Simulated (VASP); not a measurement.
Set up this calculation in VASP 6.6.1, as the native input.

```yaml
Task: single point
Functional: PBEsol
Potentials_or_basis: VASP PAW PBE potentials, release 64 (Ni, Ge_d)
Cutoff: 520 eV
k_mesh: 14 × 14 × 14
Occupations: gaussian, width 0.1 eV
Spin: no spin polarisation
Dipole_correction: no
Further_INCAR_settings: ALGO = Fast; EDIFF = 1e-07; NBANDS = 30
```

The structure of Ni3Ge lies in POSCAR:

```
Ni3Ge
1.0
    3.5777879895      0.0000000000      0.0000000000
    0.0000000000      3.5071845812      0.0000000000
    0.0000000000      0.0000000000      3.5071845812
Ni Ge
3 1
Direct
    0.5000000000      0.0000000000      0.5000000000
    0.0000000000      0.5000000000      0.5000000000
    0.5000000000      0.5000000000      0.0000000000
    0.0000000000      0.0000000000      0.0000000000
```

This cell differs from its parent crystal: uniaxial strain along a: +1.5 %, then relaxed in part.

These files were run (other wordings do the same):

INCAR

```
PREC = Accurate
ENCUT = 520
EDIFF = 1E-7
ISMEAR = 0
SIGMA = 0.1
LREAL = F
LASPH = T
NELM = 60
ALGO = Fast
ISIF = 2
LWAVE = F
LCHARG = T
GGA = PS
LELF = T
LVHAR = T
NBANDS = 30
```

KPOINTS

```
Automatic mesh
0
Gamma
  14 14 14
```

Potentials or basis: VASP PAW PBE potentials, release 64 (Ni, Ge_d).

Run with:

```bash
$ cat potpaw_PBE.64/Ni/POTCAR potpaw_PBE.64/Ge_d/POTCAR > POTCAR
$ mpirun -np 1 vasp_std > vasp.out
```

It gave:

The pressure is -0.8 GPa and the band gap on the k mesh is zero (bands 22 and 23 overlap by 0.28 eV).

Caveat: the cell differs from its parent crystal (uniaxial strain along a: +1.5 %, then relaxed in part); the PAW data sets were made with another functional, which shifts forces and pressure a little.

Wall time 3.5 min on 1 thread of Intel(R) Xeon(R) 6975P-C (Granite Rapids), on a shared host, peak memory 0.41 GiB.
